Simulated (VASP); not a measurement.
# GaP (a cell with a defect): single point with PBEsol

GaP (a cell with a defect):

```
CELL_PARAMETERS angstrom
10.87698 0.00000 0.00000
0.00000 10.87698 0.00000
0.00000 0.00000 10.87698
ATOMIC_POSITIONS crystal
Ga 0.99951 0.99982 0.99944
Ga 0.00101 0.00133 0.50057
Ga 0.00101 0.50101 0.00090
Ga 0.99958 0.50046 0.50008
Ga 0.50068 0.00130 0.00093
Ga 0.50016 0.99990 0.50005
Ga 0.50016 0.50050 0.99946
Ga 0.62606 0.62639 0.62592
Ga 0.24948 0.24983 0.99876
Ga 0.25002 0.25034 0.49661
Ga 0.24861 0.75037 0.00130
Ga 0.25221 0.75027 0.50407
Ga 0.75004 0.24894 0.00132
Ga 0.74993 0.25252 0.50402
Ga 0.75021 0.75053 0.99799
Ga 0.74958 0.74989 0.49578
Ga 0.24950 0.99916 0.24938
Ga 0.24860 0.00176 0.74998
Ga 0.25003 0.49705 0.24994
Ga 0.25222 0.50446 0.74985
Ga 0.75006 0.00172 0.24848
Ga 0.75022 0.99844 0.75014
Ga 0.74996 0.50448 0.25213
Ga 0.74954 0.49617 0.74941
Ga 0.99883 0.24982 0.24938
Ga 0.00140 0.24890 0.74999
Ga 0.00142 0.75035 0.24851
Ga 0.99810 0.75055 0.75012
Ga 0.49673 0.25036 0.24993
Ga 0.50413 0.25251 0.74985
Ga 0.50414 0.75023 0.25216
Ga 0.49590 0.74990 0.74943
P 0.50322 0.50352 0.50316
P 0.12447 0.12480 0.12438
P 0.12703 0.12736 0.62443
P 0.12705 0.62484 0.12693
P 0.12434 0.62551 0.62511
P 0.62452 0.12736 0.12694
P 0.62518 0.12466 0.62508
P 0.62519 0.62551 0.12426
P 0.37446 0.37481 0.12349
P 0.37933 0.37965 0.61666
P 0.37526 0.87348 0.12629
P 0.37346 0.87880 0.62675
P 0.87318 0.37561 0.12627
P 0.87846 0.37375 0.62674
P 0.87482 0.87509 0.12449
P 0.87510 0.87543 0.62279
P 0.37446 0.12391 0.37434
P 0.37525 0.12669 0.87314
P 0.37935 0.61705 0.37930
P 0.37349 0.62718 0.87832
P 0.87319 0.12668 0.37514
P 0.87481 0.12490 0.87475
P 0.87846 0.62716 0.37340
P 0.87508 0.62318 0.87497
P 0.12358 0.37478 0.37435
P 0.12637 0.37558 0.87309
P 0.12638 0.87351 0.37515
P 0.12458 0.87513 0.87472
P 0.61674 0.37970 0.37926
P 0.62683 0.37379 0.87834
P 0.62685 0.87876 0.37337
P 0.62288 0.87541 0.87500
```

```
Program             : VASP 6.6.1
Task                : single point
Functional          : PBEsol
Potentials or basis : VASP PAW PBE potentials, release 64 (Ga_d, P)
Cutoff              : 400 eV
k mesh              : 1 × 1 × 1, shifted
Occupations         : fermi-dirac, width 0.05 eV
Spin                : no spin polarisation
```

```json
{
 "Pressure": "-0.2 GPa",
 "Largest force": "0.380 eV/Å",
 "Band gap on the k mesh": "0.89 eV"
}
```

Forces on the atoms (eV/Å):
```
Ga  -0.020 -0.020 -0.020
Ga  -0.017 -0.017  0.045
Ga  -0.017  0.046 -0.016
Ga  -0.032 -0.011 -0.012
Ga   0.045 -0.017 -0.017
Ga  -0.012 -0.031 -0.012
Ga  -0.012 -0.011 -0.032
Ga   0.081  0.079  0.082
Ga  -0.009 -0.008 -0.004
Ga  -0.026 -0.026 -0.058
Ga  -0.012 -0.045 -0.016
Ga  -0.026  0.013  0.028
Ga  -0.044 -0.013 -0.015
Ga   0.014 -0.025  0.028
Ga   0.003  0.001 -0.024
Ga  -0.047 -0.047  0.037
Ga  -0.010 -0.005 -0.009
Ga  -0.013 -0.016 -0.044
Ga  -0.026 -0.057 -0.025
Ga  -0.025  0.028  0.014
Ga  -0.044 -0.016 -0.012
Ga   0.003 -0.026  0.001
Ga   0.013  0.029 -0.026
Ga  -0.046  0.039 -0.046
Ga  -0.005 -0.009 -0.010
Ga  -0.015 -0.012 -0.045
Ga  -0.016 -0.044 -0.013
Ga  -0.024  0.001  0.003
Ga  -0.059 -0.025 -0.026
Ga   0.028 -0.025  0.014
Ga   0.028  0.013 -0.026
Ga   0.037 -0.047 -0.047
P   -0.220 -0.218 -0.220
P    0.017  0.017  0.017
P   -0.004 -0.005  0.048
P   -0.005  0.047 -0.004
P    0.026  0.004  0.003
P    0.049 -0.005 -0.005
P    0.004  0.025  0.005
P    0.004  0.004  0.026
P    0.026  0.024  0.021
P    0.057  0.056  0.036
P   -0.009  0.019  0.028
P   -0.001 -0.005  0.021
P    0.018 -0.012  0.029
P   -0.006 -0.001  0.021
P    0.017  0.020  0.016
P    0.033  0.035 -0.006
P    0.026  0.021  0.027
P   -0.010  0.028  0.016
P    0.055  0.036  0.054
P   -0.003  0.021 -0.004
P    0.017  0.029 -0.009
P    0.017  0.018  0.016
P   -0.004  0.021 -0.003
P    0.034 -0.008  0.034
P    0.021  0.025  0.026
P    0.028 -0.011  0.018
P    0.029  0.018 -0.009
P    0.017  0.019  0.017
P    0.036  0.053  0.056
P    0.022 -0.002 -0.005
P    0.021 -0.003 -0.003
P   -0.007  0.036  0.035
```

Levels at points of the mesh, in eV from the valence-band top:
| k point | band 286 | band 287 | band 288 | band 289 | band 290 | band 291 |
| --- | --- | --- | --- | --- | --- | --- |
| (0.25, 0.25, 0.25) | -0.77 | -0.01 | -0.01 | 0.89 | 1.31 | 1.31 |

Wall time 92 min on 1 thread of Intel Xeon 8259CL, with other jobs on the host, peak memory 1.2 GiB.

Caveat: the PAW data sets were made with another functional, which shifts forces and pressure a little.
